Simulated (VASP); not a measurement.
A run of VASP 6.6.1:

Contents of INCAR:

```
SYSTEM = LiH13O7
ALGO = Normal ; EDIFF = 1E-6
ENCUT = 650 ; GGA = PE
GGA_COMPAT = .FALSE. ; ISIF = 2
ISMEAR = -1 ; IVDW = 12
LASPH = .TRUE. ; LCHARG = .TRUE.
LELF = .TRUE. ; LREAL = .FALSE.
LVHAR = .TRUE. ; LWAVE = .FALSE.
NBANDS = 45 ; NELM = 120
PREC = Accurate ; SIGMA = 0.05
```

The input KPOINTS:

```
k-points
0
G
  1 1 1
  0 0 0
```

Contents of POSCAR:

```
LiH13O7
1.0
    6.2692210000      0.0000000000      0.0000000000
    0.0000000000      6.2692210000      0.0000000000
    0.0000000000      0.0000000000      6.2692210000
O H Li
7 13 1
Direct
    0.8457191093      1.1356275365      0.2893022913
   -0.1230774924      0.7451484004      0.8030822330
    0.1791610154      0.3708594736      0.0827694541
    0.3371710776      0.7670171461      0.5312940794
    0.2738298746      0.9140210562      0.9831843542
    1.0788102700      0.2695869232      0.6217040363
    0.7316539009      0.6974391236      0.4140386820
    0.9509315432      1.1187992894      0.1763696000
    0.7541766353      1.0121034176      0.2854102607
   -0.2046665766      0.7419741623      0.6754906232
   -0.1687929011      0.8439166525      0.9096823991
    0.1690800181      0.3850877166     -0.0635485653
    0.0593215648      0.4573454979      0.1296811837
    0.4828829611      0.7345569729      0.4781136285
    0.3575882873      0.8188577177      0.6640537955
    0.1403364150      0.8383497726      0.9930579892
    0.3113624484      0.8710013573      1.1303637246
    1.1457085338      0.1589830698      0.7189569486
    1.0610887700      0.1802137778      0.4891038296
    0.6605764895      0.5869309760      0.3453379614
    0.0433546688      0.6367776794      0.5641530263
```

Potentials or basis: VASP PAW PBE potentials, release 64 (O, H, Li_sv).

Command:

```sh
$ cat potpaw_PBE.64/O/POTCAR potpaw_PBE.64/H/POTCAR potpaw_PBE.64/Li_sv/POTCAR > POTCAR
$ mpirun -np 1 vasp_gam > vasp.out
```

Hardware: 1 thread of Intel Xeon 8481C (shared host).

Task: Estimate the wall time of this run.

Result: Run time: 48 s on 1 thread of Intel Xeon 8481C (shared host), peak memory 0.36 GiB. Counts: scf iterations 15, k points 1.
